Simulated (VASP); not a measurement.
Wanted: the native input for a VASP 6.6.1 run.

```
Task                   : single point
Functional             : PBE
Potentials or basis    : VASP PAW PBE potentials, release 64 (B, Te)
Cutoff                 : 500 eV
k mesh                 : 4 × 4 × 4
Occupations            : gaussian, width 0.1 eV
Spin                   : no spin polarisation
Dipole correction      : no
Further INCAR settings : ALGO = Normal; EDIFF = 1e-06; NBANDS = 21
```

The structure of B2Te lies in POSCAR:

```
B2Te
1.0
    0.0000000000      3.5893792044      3.5893792044
    3.5893792044      0.0000000000      3.5893792044
    3.5893792044      3.5893792044      0.0000000000
B Te
4 2
Direct
    0.6250000000      0.6250000000      0.6250000000
    0.1250000000      0.6250000000      0.6250000000
    0.6250000000      0.6250000000      0.1250000000
    0.6250000000      0.1250000000      0.6250000000
    0.0000000000      0.0000000000      0.0000000000
    0.2500000000      0.2500000000      0.2500000000
```

One way to write it, as run:

INCAR

```
SYSTEM = B2Te
ALGO = Normal
EDIFF = 1E-6
ENCUT = 500
GGA = PE
GGA_COMPAT = .False.
ISIF = 2
ISMEAR = 0
LASPH = .True.
LCHARG = .False.
LREAL = .False.
LWAVE = .False.
NBANDS = 21
NELM = 120
PREC = Accurate
SIGMA = 0.1
```

KPOINTS

```
k-points
0
Gamma
  4 4 4
  0 0 0
```

Potentials or basis: VASP PAW PBE potentials, release 64 (B, Te).

Launch:

```bash
$ cat potpaw_PBE.64/B/POTCAR potpaw_PBE.64/Te/POTCAR > POTCAR
$ mpirun -np 1 vasp_std > vasp.out
```

Results of the run:

The pressure is -6.2 GPa. The band gap on the k mesh is zero (bands 12 and 13 overlap by 2.91 eV).

Caveat: the k points lie up to 0.38 Å⁻¹ apart, too coarse for converged energies and pressures of a metal; spin-orbit coupling is left out, which moves the levels of the heavy elements.

Wall time 39 s on 1 thread of Intel Xeon 8259CL, on a shared host, peak memory 0.24 GiB.
